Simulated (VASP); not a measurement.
The system is HfB3N.

```
Hf B N
1.0
     3.80488    0.00000    0.00000
     0.00000    3.80488    0.00000
     0.00000    0.00000    3.80488
Hf B N
1 3 1
Direct
  0.50000 0.50000 0.50000
  0.50000 0.00000 0.50000
  0.00000 0.50000 0.50000
  0.50000 0.50000 0.00000
  0.00000 0.00000 0.00000
```

The cell was generated, and may not be a known phase.

| Item | Value |
| --- | --- |
| Program | VASP 6.6.1 |
| Task | relaxation of cell and atoms |
| Functional | PBE |
| Potentials or basis | VASP PAW PBE potentials, release 64 (Hf_pv, B, N) |
| Cutoff | 600 eV |
| k mesh | 4 × 4 × 4 |
| Occupations | gaussian, width 0.1 eV |
| Spin | no spin polarisation |

At the start: pressure 49.6 GPa; volume 11.02 Å³/atom.

Task: How do energy, volume and symmetry change on relaxing?

Result: Over 4 steps the energy falls by 778.3 meV/atom and the volume is 17.86 Å³/atom (+62.1 %); space group Pm-3m (No. 221, to 0.1 Å) before and after.

Step by step:
```tsv
step	energy change (eV)	largest force (eV/Å)	pressure (GPa)	volume (Å³)
1	0.0000	0.0000	49.62	55.08
2	-3.8815	0.0000	1.47	87.01
3	-3.8897	0.0000	-0.57	90.22
4	-3.8915	0.0000	-0.03	89.29
```

Final structure:
```xyz
5
Lattice="4.4696 0.0000 0.0000 0.0000 4.4696 0.0000 0.0000 0.0000 4.4696" Properties=species:S:1:pos:R:3 pbc="T T T"
Hf    2.2348    2.2348    2.2348
B     2.2348    0.0000    2.2348
B     0.0000    2.2348    2.2348
B     2.2348    2.2348    0.0000
N     0.0000    0.0000    0.0000
```

Caveat: the k points lie up to 0.35 Å⁻¹ apart in the final cell, too coarse for converged energies and pressures of a metal; the volume moved by over 15 % at a fixed basis, so the end points are rough.

The PBE cell relaxation behind this (5 atoms in its input) took 56 s of wall time on one MPI rank of Intel Xeon (Emerald Rapids). Launch command: `mpirun -np 1 vasp_std > vasp.out`. The host was shared, so the time is rough.
